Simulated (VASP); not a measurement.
# V (Im-3m) in VASP: settings compared

The runs below take V through equation of state, elastic constants, with MS2, PBEsol.

Everything below comes from runs of VASP 6.6.1. Logs are shortened: lines on timing, memory, paths and dates and some standing lists are left out, and cuts for length are marked.

## (1) The cell of the first run

Symmetry: Im-3m, No. 229, cubic system. Conventional cell: a = 3.029 Å, b = 3.029 Å, c = 3.029 Å, α = 90.00°, β = 90.00°, γ = 90.00°. V (site symmetry m-3m) has 14 V at 2.62 to 3.03 Å within 3.5 Å.

## (2) Equation of state, MS2, collinear spin, ferromagnetic start

POSCAR.step1

```
V
1.0
   -1.4674840603      1.4674840603      1.4674840603
    1.4674840603     -1.4674840603      1.4674840603
    1.4674840603      1.4674840603     -1.4674840603
V
1
Direct
    0.0000000000      0.0000000000      0.0000000000
```

POSCAR.step2

```
V
1.0
   -1.4834362237      1.4834362237      1.4834362237
    1.4834362237     -1.4834362237      1.4834362237
    1.4834362237      1.4834362237     -1.4834362237
V
1
Direct
    0.0000000000      0.0000000000      0.0000000000
```

POSCAR.step3

```
V
1.0
   -1.4990524895      1.4990524895      1.4990524895
    1.4990524895     -1.4990524895      1.4990524895
    1.4990524895      1.4990524895     -1.4990524895
V
1
Direct
    0.0000000000      0.0000000000      0.0000000000
```

POSCAR.step4

```
V
1.0
   -1.5143500000      1.5143500000      1.5143500000
    1.5143500000     -1.5143500000      1.5143500000
    1.5143500000      1.5143500000     -1.5143500000
V
1
Direct
    0.0000000000      0.0000000000      0.0000000000
```

POSCAR.step5

```
V
1.0
   -1.5293445395      1.5293445395      1.5293445395
    1.5293445395     -1.5293445395      1.5293445395
    1.5293445395      1.5293445395     -1.5293445395
V
1
Direct
    0.0000000000      0.0000000000      0.0000000000
```

POSCAR.step6

```
V
1.0
   -1.5440506776      1.5440506776      1.5440506776
    1.5440506776     -1.5440506776      1.5440506776
    1.5440506776      1.5440506776     -1.5440506776
V
1
Direct
    0.0000000000      0.0000000000      0.0000000000
```

POSCAR.step7

```
V
1.0
   -1.5584818943      1.5584818943      1.5584818943
    1.5584818943     -1.5584818943      1.5584818943
    1.5584818943      1.5584818943     -1.5584818943
V
1
Direct
    0.0000000000      0.0000000000      0.0000000000
```

INCAR

```
METAGGA = MS2
ISPIN = 2
MAGMOM = 2
LORBIT = 11
ISMEAR = 1
SIGMA = 0.1
LWAVE = False
LCHARG = False
ISIF = 2
NSW = 0
ENCUT = 610
PREC = Accurate
LASPH = True
LREAL = False
ALGO = Normal
EDIFF = 1E-7
NELM = 200
GGA_COMPAT = False
LMAXMIX = 4
LMIXTAU = True
KPAR = 2
```

KPOINTS

```
k-points
0
Gamma
  15 15 15
```

Potentials or basis: VASP PAW PBE potentials, release 64 (V_sv_GW).

Launch:

```console
> cat potpaw_PBE.64/V_sv_GW/POTCAR > POTCAR
> cp POSCAR.step1 POSCAR
> mpirun -np 2 vasp_std > vasp.out
> cp POSCAR.step2 POSCAR
> mpirun -np 2 vasp_std > vasp.out
> cp POSCAR.step3 POSCAR
> mpirun -np 2 vasp_std > vasp.out
> cp POSCAR.step4 POSCAR
> mpirun -np 2 vasp_std > vasp.out
> cp POSCAR.step5 POSCAR
> mpirun -np 2 vasp_std > vasp.out
> cp POSCAR.step6 POSCAR
> mpirun -np 2 vasp_std > vasp.out
> cp POSCAR.step7 POSCAR
> mpirun -np 2 vasp_std > vasp.out
```

OUTCAR:

```text
METAGGA = MS2
   ISPIN = 2
   LORBIT = 11
   ISMEAR = 1
   ISIF = 2
   NSW = 0
   ENCUT = 610
   PREC = Accurate
   LASPH = True
   LREAL = False
   EDIFF = 1E-7
   NELM = 200

 Found    120 irreducible k-points:

 Following reciprocal coordinates:
            Coordinates               Weight
  0.000000  0.000000  0.000000      1.000000
  0.066667  0.000000  0.000000     12.000000
  0.133333  0.000000  0.000000     12.000000
  0.200000  0.000000  0.000000     12.000000
  0.266667  0.000000  0.000000     12.000000
  0.333333  0.000000  0.000000     12.000000
   k-points           NKPTS =    120   k-points in BZ     NKDIM =    120   number of bands    NBANDS=     11
   number of dos      NEDOS =    301   number of ions     NIONS =      1
   total plane-waves  NPLWV =  13824
   dimension x,y,z NGX =    24 NGY =   24 NGZ =   24
   dimension x,y,z NGXF=    48 NGYF=   48 NGZF=   48
   ions per type =               1
   NGX,Y,Z   is equivalent  to a cutoff of  14.78, 14.78, 14.78 a.u.
   NGXF,Y,Z  is equivalent  to a cutoff of  29.56, 29.56, 29.56 a.u.
 SYSTEM =  unknown system
   PREC   = accura    normal or accurate (medium, high low for compatibility)
   ISTART =      0    job   : 0-new  1-cont  2-samecut
   ICHARG =      2    charge: 1-file 2-atom 10-const
   ISPIN  =      2    spin polarized calculation?
   LNONCOLLINEAR =      F non collinear calculations
   LSORBIT =      F    spin-orbit coupling
   LASPH  =      T    aspherical Exc in radial PAW
   ENCUT  =  610.0 eV  44.83 Ry    6.70 a.u.   5.44  5.44  5.44*2*pi/ulx,y,z
   NELM   =    200;   NELMIN=  2; NELMDL=  0     # of ELM steps
   EDIFF  = 0.1E-06   stopping-criterion for ELM
   LREAL  =      F    real-space projection
   EDIFFG = 0.1E-05   stopping-criterion for IOM
   NSW    =      0    number of steps for IOM
   IBRION =     -1    ionic relax: 0-MD 1-quasi-New 2-CG
   NFREE  =      0    steps in history (QN), initial steepest desc. (CG)
   ISIF   =      2    stress and relaxation
   ISYM   =      2    0-nonsym 1-usesym 2-fastsym
   POTIM  = 0.5000    time-step for ionic-motion
   TEBEG  =    0.0;   TEEND  =   0.0 temperature during run

   SCALEE = 1.0000    scale energy and forces
   PSTRESS=    0.0 pullay stress
   NELECT =      13.0000    total number of electrons
   NUPDOWN=      -1.0000    fix difference up-down
   EMIN   =  10.00;   EMAX   =-10.00  energy-range for DOS
   EFERMI =   0.00;   METHOD = LEGACY
   ISMEAR =     1;   SIGMA  =   0.10  broadening in eV -4-tet -1-fermi 0-gaus
   EFERMI_NEDOS =   21; number of points for ismear=-14 and -15
   IALGO  =     38    algorithm
   IMIX   =      4    mixing-type and parameters
     AMIX     =   0.40;   BMIX     =  1.00
     AMIX_MAG =   1.60;   BMIX_MAG =  1.00
  volume/ion in A,a.u.               =      15.14       102.18
  Fermi-wavevector in a.u.,A,eV,Ry     =   1.555969  2.940354 32.940230  2.421039
  Thomas-Fermi vector in A             =   2.659833
   LORBIT       =     11    0 simple, 1 ext, 2 COOP (PROOUT), +10 PAW based schemes
   METAGGA = MS2    functional components
   LHFCALC =     F    Hartree Fock is set to
   AEXX    =    0.0000 exact exchange contribution
   IVDW    =     0    specifies the selected vdW correction
   LEPSILON=     F    determine dielectric tensor
   LRPA    =     F    only Hartree local field effects (RPA)

   CSHIFT  =0.1000    complex shift for real part using Kramers Kronig

   OMEGAMAX=  -1.0    maximum frequency
 spin polarized calculation
 Methfessel and Paxton  Order N= 1 SIGMA  =   0.10
  energy-cutoff  :      610.00
  volume of cell :       15.14
 maximum number of plane-waves:       537
 NGX is ok and might be reduce to    24
   NGX = 11   NGY = 11   NGZ = 11

 number of electron      13.0000003 magnetization       0.6933187

 Free energy of the ion-electron system (eV)
  ---------------------------------------------------
  ext. energy  EPLUGINS =         0.00000000
  ---------------------------------------------------
  free energy    TOTEN  =       -15.27141586 eV

  energy without entropy =      -15.27185129  energy(sigma->0) =      -15.27156100

 E-fermi :   8.4266     XC(G=0): -12.7458

 val. band max:        8.4242234322   @ k =  -0.2667   0.3333   0.2000
 cond. band min:       8.4366202433   @ k =   0.2000   0.0667   0.0667
 fundamental gap:      0.0123968111
 Fermi energy:         8.4265677415

 spin component 1

 k-point     1 :       0.0000    0.0000    0.0000
  band No.  band energies     occupation
      1     -58.3587      1.00000
      2     -30.4331      1.00000
      3     -30.4331      1.00000
      4     -30.4331      1.00000
      5       1.6381      1.00000
      6       8.1924      1.00228
      7       8.1924      1.00228
      8       8.1925      1.00229
      9      10.8797      0.00000
     10      10.8798      0.00000
     11      27.8064      0.00000

 k-point     2 :       0.0667    0.0000    0.0000
  band No.  band energies     occupation
      1     -58.3539      1.00000
      2     -30.4604      1.00000
      3     -30.4417      1.00000
      4     -30.4335      1.00000
      5       1.8009      1.00000
      6       8.1291      1.00011
      7       8.1811      1.00142
      8       8.3028      1.03543
      9      10.7989      0.00000
     10      10.8831      0.00000
     11      27.4375      0.00000

 k-point     3 :       0.1333    0.0000    0.0000
  band No.  band energies     occupation
      1     -58.3402      1.00000
      2     -30.5343      1.00000
      3     -30.4655      1.00000
      4     -30.4337      1.00000
      5       2.2732      1.00000
      6       7.9543      1.00000
      7       8.1334      1.00014
      8       8.6247     -0.00850
      9      10.6139      0.00000
     10      10.8984      0.00000
     11      26.2748      0.00000

 k-point     4 :       0.2000    0.0000    0.0000
  band No.  band energies     occupation
      1     -58.3202      1.00000
      2     -30.6439      1.00000
      3     -30.5011      1.00000
      4     -30.4336      1.00000
      5       3.0001      1.00000
      6       7.7070      1.00000
      7       8.0314      1.00000
      8       9.1264     -0.00000
      9      10.4506      0.00000
     10      10.9324      0.00000
     11      24.5102      0.00000

 k-point     5 :       0.2667    0.0000    0.0000
  band No.  band energies     occupation
      1     -58.2970      1.00000
      2     -30.7679      1.00000
      3     -30.5414      1.00000
      4     -30.4338      1.00000
      5       3.8635      1.00000
      6       7.4368      1.00000
      7       7.9428      1.00000
      8       9.7521     -0.00000
      9      10.3975     -0.00000
     10      10.9889      0.00000
     11      22.3918      0.00000

 k-point     6 :       0.3333    0.0000    0.0000
  band No.  band energies     occupation
      1     -58.2748      1.00000
      2     -30.8847      1.00000
      3     -30.5796      1.00000
      4     -30.4338      1.00000
      5       4.6358      1.00000
      6       7.1905      1.00000
      7       8.0799      1.00001
      8      10.4146     -0.00000
      9      10.4421      0.00000
     10      11.0625      0.00000
     11      20.2301      0.00000

 [... further k-points ...]

 spin component 2

 k-point     1 :       0.0000    0.0000    0.0000
  band No.  band energies     occupation
      1     -57.8902      1.00000
      2     -29.8827      1.00000
      3     -29.8827      1.00000
      4     -29.8827      1.00000
      5       2.0256      1.00000
      6       9.3036     -0.00000
      7       9.3036     -0.00000
      8       9.3036     -0.00000
      9      10.7897      0.00000
     10      10.7897      0.00000
     11      28.1364      0.00000

 k-point     2 :       0.0667    0.0000    0.0000
  band No.  band energies     occupation
      1     -57.8854      1.00000
      2     -29.9097      1.00000
      3     -29.8911      1.00000
      4     -29.8831      1.00000
      5       2.1883      1.00000
      6       9.2349     -0.00000
      7       9.2852     -0.00000
      8       9.4162     -0.00000
      9      10.7154      0.00000
     10      10.7942      0.00000
     11      27.7473      0.00000

 k-point     3 :       0.1333    0.0000    0.0000
  band No.  band energies     occupation
      1     -57.8719      1.00000
      2     -29.9834      1.00000
      3     -29.9145      1.00000
      4     -29.8834      1.00000
      5       2.6613      1.00000
      6       9.0456     -0.00000
      7       9.1889     -0.00000
      8       9.7446     -0.00000
      9      10.5751      0.00000
     10      10.8125      0.00000
     11      26.6038      0.00000

 k-point     4 :       0.2000    0.0000    0.0000
  band No.  band energies     occupation
      1     -57.8520      1.00000
      2     -30.0927      1.00000
      3     -29.9493      1.00000
      4     -29.8836      1.00000
      5       3.3932      1.00000
      6       8.7791     -0.00000
      7       8.9559     -0.00000
      8      10.2579     -0.00000
      9      10.5291      0.00000
     10      10.8502      0.00000
     11      24.8974      0.00000

 k-point     5 :       0.2667    0.0000    0.0000
  band No.  band energies     occupation
      1     -57.8290      1.00000
      2     -30.2161      1.00000
      3     -29.9889      1.00000
      4     -29.8840      1.00000
      5       4.2757      1.00000
      6       8.4892      0.06839
      7       8.6909     -0.00060
      8      10.6149      0.00000
      9      10.9004      0.00000
     10      10.9100      0.00000
     11      22.8551      0.00000

 k-point     6 :       0.3333    0.0000    0.0000
  band No.  band energies     occupation
      1     -57.8069      1.00000
      2     -30.3324      1.00000
      3     -30.0265      1.00000
      4     -29.8842      1.00000
      5       5.0980      1.00000
      6       8.2261      1.00788
      7       8.6490     -0.00363
      8      10.7534      0.00000
      9      10.9857      0.00000
     10      11.5844      0.00000
     11      20.7725      0.00000

 [... further k-points ...]
[... 5 lines left out ...]
  --------------------------------------------------------------------------------------
  -------------------------------------------------------------------------------------
  Total       -1.9369579     -1.9369579     -1.9369579     -0.0000000      0.0000000      0.0000000
  in kB     -204.9582927   -204.9582927   -204.9582927     -0.0000000      0.0000000      0.0000000
  external PRESSURE =    -204.9582927 kB  Pullay stress =       0.0000000 kB

 VOLUME and BASIS-vectors are now :
 -----------------------------------------------------------------------------
  energy-cutoff  :      610.00
  volume of cell :       15.14
      direct lattice vectors                 reciprocal lattice vectors
    -1.558481894  1.558481894  1.558481894     0.000000000  0.320825030  0.320825030
     1.558481894 -1.558481894  1.558481894     0.320825030  0.000000000  0.320825030
     1.558481894  1.558481894 -1.558481894     0.320825030  0.320825030  0.000000000

 POSITION                                       TOTAL-FORCE (eV/Angst)
 -----------------------------------------------------------------------------------
      0.00000      0.00000      0.00000         0.000000      0.000000      0.000000
 -----------------------------------------------------------------------------------
    total drift:                               -0.000000     -0.000000      0.000000

  FREE ENERGIE OF THE ION-ELECTRON SYSTEM (eV)
  ---------------------------------------------------
  free  energy   TOTEN  =       -15.2714158605 eV

  energy  without entropy=      -15.2718512852  energy(sigma->0) =      -15.27156100

 total charge

# of ion       s       p       d       f       tot
--------------------------------------------------
    1        2.098   5.998   2.454   0.003  10.553

 magnetization (x)

# of ion       s       p       d       f       tot
--------------------------------------------------
    1        0.003   0.019   0.490   0.001   0.512
```

Wall time 37 min (2 MPI ranks of AMD EPYC 7R43 (Zen 3), shared host); peak memory 0.19 GiB.

Results:

```
Equilibrium volume : 13.17 Å³/atom (rough: see the caveat)
Bulk modulus       : 163 GPa (rough)
```

Energy against volume, from the lowest point:
```tsv
volume (Å³/atom)	energy (meV/atom)
12.641	12.76
13.058	0.00
13.474	3.83
13.891	21.94
14.308	43.32
14.725	78.60
15.141	122.57
```

Caveat: the fit of the energies and the printed pressures disagree; the fit is doubtful: noisy points or a state that changes with volume; the PAW data sets were made with another functional, which shifts forces and pressure a little.

## (3) Elastic constants, PBEsol, collinear spin, ferromagnetic start

INCAR

```
PREC = Accurate ; ENCUT = 600
EDIFF = 1E-8 ; ISMEAR = -1
SIGMA = 0.05 ; LREAL = F
LASPH = T ; NELM = 150
ALGO = Fast ; ISIF = 3
LWAVE = F ; LCHARG = F
ISPIN = 2 ; MAGMOM = 2
LORBIT = 11 ; LMAXMIX = 4
GGA = PS ; NBANDS = 16
IBRION = 6 ; NFREE = 2
POTIM = 0.015 ; NSW = 1
```

KPOINTS

```
Automatic mesh
0
Gamma
  9 9 9
```

POSCAR

```
V
1.0
   -1.5143500000      1.5143500000      1.5143500000
    1.5143500000     -1.5143500000      1.5143500000
    1.5143500000      1.5143500000     -1.5143500000
V
1
Direct
    0.0000000000      0.0000000000      0.0000000000
```

Potentials or basis: VASP PAW PBE potentials, release 64 (V_sv).

Launch:

```console
> cat potpaw_PBE.64/V_sv/POTCAR > POTCAR
> mpirun -np 1 vasp_std > vasp.out
```

Wall time 10 min (1 thread of AMD EPYC 7R13, shared host); peak memory 0.28 GiB.

It converged, with:

- Net moment: 0.00 μB per cell
- Valence electrons inside the program's atomic spheres: V 11.61
- Elastic constants C11, C12, C44: 159, 130, -57 GPa
- Voigt bulk modulus: 140 GPa

Elastic tensor in Voigt notation (GPa, in the Cartesian axes of the cell as first typed):
```
159 130 130   0   0   0
130 159 130   0   0   0
130 130 159   0   0   0
  0   0   0 -57   0   0
  0   0   0   0 -57   0
  0   0   0   0   0 -57
```

Clamped-ion elastic tensor (GPa):
```
159 130 130   0   0   0
130 159 130   0   0   0
130 130 159   0   0   0
  0   0   0 -57   0   0
  0   0   0   0 -57   0
  0   0   0   0   0 -57
```

Pressure term: the cell is under a tension of 12.1 GPa (a pressure of −12.1 GPa), the mean of the first three numbers on OUTCAR's first "in kB" line. That line isn't among those quoted here. By the convention of its IBRION = 6 tables, VASP leaves the pressure out of the nine constants of the upper-left block (C11, C12, …, C33). The slopes of stress against strain, which give the moduli and decide stability, include it. So 12.1 GPa was taken from those nine, and the others, such as C44, are unchanged. That makes C11 159 GPa in place of 171, and the Voigt bulk modulus 140 GPa in place of 152.

Caveat: the cell is under stress, which shifts elastic constants; the elastic tensor has a negative eigenvalue, so either the cell is unstable as it stands or the mesh is too thin; the moments typed at the start vanished in this run; the PAW data sets were made with another functional, which shifts forces and pressure a little.
